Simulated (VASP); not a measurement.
# H (Pm-3m) in VASP: single point with PBE

Aim: the single point of H with PBE.

Program: VASP 6.6.1. These are calculated values, not measurements. Logs are shortened: lines on timing, memory, paths and dates and some standing lists are left out, and cuts for length are marked.

## (1) The cell of the first run

It takes space group Pm-3m (No. 221, cubic). The conventional cell has a = 1.485 Å, b = 1.485 Å, c = 1.485 Å, α = 90.00°, β = 90.00°, γ = 90.00°. Within 2.0 Å of H (site symmetry m-3m) lie 6 H at 1.49 Å.

## (2) Single point, PBE (volume scaled by 1.06)

INCAR

```
ALGO     = Normal         # electronic algorithm
EDIFF    = 1E-6           # SCF threshold, eV
ENCUT    = 520            # plane-wave cutoff, eV
GGA      = PE             # functional
ISIF     = 2              # what is computed and relaxed
ISMEAR   = -1             # smearing method
LASPH    = T              # aspherical terms in the spheres
LCHARG   = T              # write CHGCAR
LELF     = T              # ELF
LREAL    = F              # projectors in reciprocal space
LVHAR    = T            
LWAVE    = F              # write WAVECAR
NBANDS   = 6              # bands
NELM     = 80             # most SCF steps
PREC     = Accurate       # precision mode
SIGMA    = 0.08           # smearing width, eV
```

KPOINTS

```
k-points
0
Gamma
  16 16 16
```

POSCAR

```
H
1.0
    1.4854400822      0.0000000000      0.0000000000
    0.0000000000      1.4854400822      0.0000000000
    0.0000000000      0.0000000000      1.4854400822
H
1
Direct
    0.0000000000      0.0000000000      0.0000000000
```

Potentials or basis: VASP PAW PBE potentials, release 64 (H).

The run is started by

```sh
cat potpaw_PBE.64/H/POTCAR > POTCAR
mpirun -np 1 vasp_std > vasp.out
```

OUTCAR:

```text
EDIFF = 1E-6
   ENCUT = 520
   GGA = PE
   ISIF = 2
   ISMEAR = -1
   LASPH = T
   LREAL = F
   NELM = 80
   PREC = Accurate

 ion  position               nearest neighbor table
   1  0.000  0.000  0.000-

  LATTYP: Found a simple cubic cell.
 ALAT       =     1.4854400822

  Lattice vectors:

 A1 = (   1.4854400822,   0.0000000000,   0.0000000000)
 A2 = (   0.0000000000,   1.4854400822,   0.0000000000)
 A3 = (   0.0000000000,   0.0000000000,   1.4854400822)

Analysis of symmetry for initial positions (statically):
=====================================================================
 Subroutine PRICEL returns:
 Original cell was already a primitive cell.

 Routine SETGRP: Setting up the symmetry group for a
 simple cubic supercell.

 Subroutine GETGRP returns: Found 48 space group operations
 (whereof 48 operations were pure point group operations)
 out of a pool of 48 trial point group operations.

The static configuration has the point symmetry O_h .

Analysis of symmetry for dynamics (positions and initial velocities):
=====================================================================
 Subroutine PRICEL returns:
 Original cell was already a primitive cell.

 Routine SETGRP: Setting up the symmetry group for a
 simple cubic supercell.

 Subroutine GETGRP returns: Found 48 space group operations
 (whereof 48 operations were pure point group operations)
 out of a pool of 48 trial point group operations.

The dynamic configuration has the point symmetry O_h .

 Subroutine INISYM returns: Found 48 space group operations
 (whereof 48 operations are pure point group operations),
 and found     1 'primitive' translations

----------------------------------------------------------------------------------------

                                     Primitive cell

  volume of cell :       3.2777

  direct lattice vectors                    reciprocal lattice vectors
     1.485440082  0.000000000  0.000000000     0.673201169  0.000000000  0.000000000
     0.000000000  1.485440082  0.000000000     0.000000000  0.673201169  0.000000000
     0.000000000  0.000000000  1.485440082     0.000000000  0.000000000  0.673201169

  length of vectors
     1.485440082  1.485440082  1.485440082     0.673201169  0.673201169  0.673201169

  position of ions in fractional coordinates (direct lattice)
     0.000000000  0.000000000  0.000000000

  ion indices of the primitive-cell ions
   primitive index   ion index
                 1           1

----------------------------------------------------------------------------------------

 KPOINTS: k-points

Automatic generation of k-mesh.
 Grid dimensions read from file:
 generate k-points for:   16   16   16

 Generating k-lattice:

  Cartesian coordinates                     Fractional coordinates (reciprocal lattice)
     0.042075073  0.000000000  0.000000000     0.062500000  0.000000000  0.000000000
     0.000000000  0.042075073  0.000000000     0.000000000  0.062500000  0.000000000
     0.000000000  0.000000000  0.042075073     0.000000000  0.000000000  0.062500000

  Length of vectors
     0.042075073  0.042075073  0.042075073

  Shift w.r.t. Gamma in fractional coordinates (k-lattice)
     0.000000000  0.000000000  0.000000000

 Subroutine IBZKPT returns following result:
 ===========================================

 Found    165 irreducible k-points:

 Following reciprocal coordinates:
            Coordinates               Weight
  0.000000  0.000000  0.000000      1.000000
  0.062500  0.000000  0.000000      6.000000
  0.125000  0.000000  0.000000      6.000000
  0.187500  0.000000  0.000000      6.000000
  0.250000  0.000000  0.000000      6.000000
  0.312500  0.000000  0.000000      6.000000
[... 16 lines left out ...]
  0.437500  0.125000  0.000000     24.000000
  0.500000  0.125000  0.000000     12.000000
 [... further k-points ...]
   k-points           NKPTS =    165   k-points in BZ     NKDIM =    165   number of bands    NBANDS=      6
   number of dos      NEDOS =    301   number of ions     NIONS =      1
   total plane-waves  NPLWV =   1728
   dimension x,y,z NGX =    12 NGY =   12 NGZ =   12
   dimension x,y,z NGXF=    24 NGYF=   24 NGZF=   24
   ions per type =               1
   NGX,Y,Z   is equivalent  to a cutoff of  13.43, 13.43, 13.43 a.u.
   NGXF,Y,Z  is equivalent  to a cutoff of  26.86, 26.86, 26.86 a.u.
 SYSTEM =  unknown system
   PREC   = accura    normal or accurate (medium, high low for compatibility)
   ISTART =      0    job   : 0-new  1-cont  2-samecut
   ICHARG =      2    charge: 1-file 2-atom 10-const
   ISPIN  =      1    spin polarized calculation?
   LNONCOLLINEAR =      F non collinear calculations
   LSORBIT =      F    spin-orbit coupling
   LASPH  =      T    aspherical Exc in radial PAW
   ENCUT  =  520.0 eV  38.22 Ry    6.18 a.u.   2.76  2.76  2.76*2*pi/ulx,y,z
   NELM   =     80;   NELMIN=  2; NELMDL= -5     # of ELM steps
   EDIFF  = 0.1E-05   stopping-criterion for ELM
   LREAL  =      F    real-space projection
   EDIFFG = 0.1E-04   stopping-criterion for IOM
   NSW    =      0    number of steps for IOM
   IBRION =     -1    ionic relax: 0-MD 1-quasi-New 2-CG
   NFREE  =      0    steps in history (QN), initial steepest desc. (CG)
   ISIF   =      2    stress and relaxation
   ISYM   =      2    0-nonsym 1-usesym 2-fastsym
   POTIM  = 0.5000    time-step for ionic-motion
   TEBEG  =    0.0;   TEEND  =   0.0 temperature during run
   PSTRESS=    0.0 pullay stress
   NELECT =       1.0000    total number of electrons
   NUPDOWN=      -1.0000    fix difference up-down
   EMIN   =  10.00;   EMAX   =-10.00  energy-range for DOS
   EFERMI =   0.00;   METHOD = LEGACY
   ISMEAR =    -1;   SIGMA  =   0.08  broadening in eV -4-tet -1-fermi 0-gaus
   EFERMI_NEDOS =   21; number of points for ismear=-14 and -15
   IALGO  =     38    algorithm
   IMIX   =      4    mixing-type and parameters
     AMIX     =   0.40;   BMIX     =  1.00
     AMIX_MAG =   1.60;   BMIX_MAG =  1.00
  volume/ion in A,a.u.               =       3.28        22.12
  Fermi-wavevector in a.u.,A,eV,Ry     =   1.102097  2.082661 16.525869  1.214617
  Thomas-Fermi vector in A             =   2.238534
   LORBIT       =      0    0 simple, 1 ext, 2 COOP (PROOUT), +10 PAW based schemes
   GGA     = PE    functional components
   LHFCALC =     F    Hartree Fock is set to
   AEXX    =    0.0000 exact exchange contribution
   IVDW    =     0    specifies the selected vdW correction
   LEPSILON=     F    determine dielectric tensor
   LRPA    =     F    only Hartree local field effects (RPA)
 non-spin polarized calculation
  energy-cutoff  :      520.00
  volume of cell :        3.28
 maximum number of plane-waves:        96
 NGX is ok and might be reduce to    12
   NGX =  5   NGY =  5   NGZ =  5

 number of electron       1.0000000 magnetization

 Free energy of the ion-electron system (eV)
  ---------------------------------------------------
  ext. energy  EPLUGINS =         0.00000000
  ---------------------------------------------------
  free energy    TOTEN  =        -2.29068378 eV

  energy without entropy =       -2.28818009  energy(sigma->0) =       -2.28943193

 E-fermi :   1.6389     XC(G=0): -10.6667

 val. band max:        1.4971617599   @ k =   0.4375   0.1875   0.1250
 cond. band min:       1.6822240075   @ k =   0.5000   0.1250   0.1250
 fundamental gap:      0.1850622476
 Fermi energy:         1.6388792370

 k-point     1 :       0.0000    0.0000    0.0000
  band No.  band energies     occupation
      1     -13.2063      2.00000
      2      45.7918      0.00000
      3      57.1328      0.00000
      4      57.1328      0.00000
      5      57.1328      0.00000
      6      59.0972      0.00000

 k-point     2 :       0.0625    0.0000    0.0000
  band No.  band energies     occupation
      1     -12.9505      2.00000
      2      43.7990      0.00000
      3      53.0596      0.00000
      4      57.3964      0.00000
      5      57.3964      0.00000
      6      59.3623      0.00000

 k-point     3 :       0.1250    0.0000    0.0000
  band No.  band energies     occupation
      1     -12.1849      2.00000
      2      38.3058      0.00000
      3      52.0278      0.00000
      4      58.1862      0.00000
      5      58.1862      0.00000
      6      60.1572      0.00000

 k-point     4 :       0.1875    0.0000    0.0000
  band No.  band energies     occupation
      1     -10.9154      2.00000
      2      31.8812      0.00000
      3      52.7340      0.00000
      4      59.5010      0.00000
      5      59.5010      0.00000
      6      61.4812      0.00000

 k-point     5 :       0.2500    0.0000    0.0000
  band No.  band energies     occupation
      1      -9.1565      2.00000
      2      25.6349      0.00000
      3      54.1772      0.00000
      4      61.3349      0.00000
      5      61.3349      0.00000
      6      63.3323      0.00000
[... 136 lines left out ...]
 k-point    21 :       0.3125    0.1250    0.0000
  band No.  band energies     occupation
      1      -5.9283      2.00000
      2      20.8417      0.00000
      3      45.7762      0.00000
      4      61.8167      0.00000
      5      64.7277      0.00000
      6      73.0257      0.00000

 k-point    22 :       0.3750    0.1250    0.0000
  band No.  band energies     occupation
      1      -3.3508      2.00000
      2      15.7167      0.00000
      3      48.2887      0.00000
      4      63.7396      0.00000
      5      67.5376      0.00000
      6      68.5012      0.00000

 k-point    23 :       0.4375    0.1250    0.0000
  band No.  band energies     occupation
      1      -0.7200      2.00000
      2      11.5439      0.00000
      3      50.8866      0.00000
      4      62.5039      0.00000
      5      68.1491      0.00000
      6      70.6555      0.00000

 k-point    24 :       0.5000    0.1250    0.0000
  band No.  band energies     occupation
      1       0.7048      1.99998
      2       9.6034      0.00000
      3      52.3010      0.00000
      4      60.8390      0.00000
      5      69.2757      0.00000
      6      72.7617      0.00000

 [... further k-points ...]
[... 5 lines left out ...]
  --------------------------------------------------------------------------------------
  -------------------------------------------------------------------------------------
  Total       -0.1193133     -0.1193133     -0.1193133     -0.0000000      0.0000000     -0.0000000
  in kB      -58.3222184    -58.3222184    -58.3222184     -0.0000000      0.0000000     -0.0000000
  external PRESSURE =     -58.3222184 kB  Pullay stress =       0.0000000 kB

 VOLUME and BASIS-vectors are now :
 -----------------------------------------------------------------------------
  energy-cutoff  :      520.00
  volume of cell :        3.28
      direct lattice vectors                 reciprocal lattice vectors
     1.485440082  0.000000000  0.000000000     0.673201169  0.000000000  0.000000000
     0.000000000  1.485440082  0.000000000     0.000000000  0.673201169  0.000000000
     0.000000000  0.000000000  1.485440082     0.000000000  0.000000000  0.673201169

 POSITION                                       TOTAL-FORCE (eV/Angst)
 -----------------------------------------------------------------------------------
      0.00000      0.00000      0.00000         0.000000      0.000000      0.000000
 -----------------------------------------------------------------------------------
    total drift:                               -0.000000     -0.000000     -0.000000

  FREE ENERGIE OF THE ION-ELECTRON SYSTEM (eV)
  ---------------------------------------------------
  free  energy   TOTEN  =        -2.2906837793 eV

  energy  without entropy=       -2.2881800861  energy(sigma->0) =       -2.28943193
```

It took 1.4 s on 1 thread of Intel Xeon 6975P-C, shared host; peak memory 0.1 GiB.

Results:

```yaml
Free_energy: -2.2907 eV
Pressure: -5.8 GPa
```
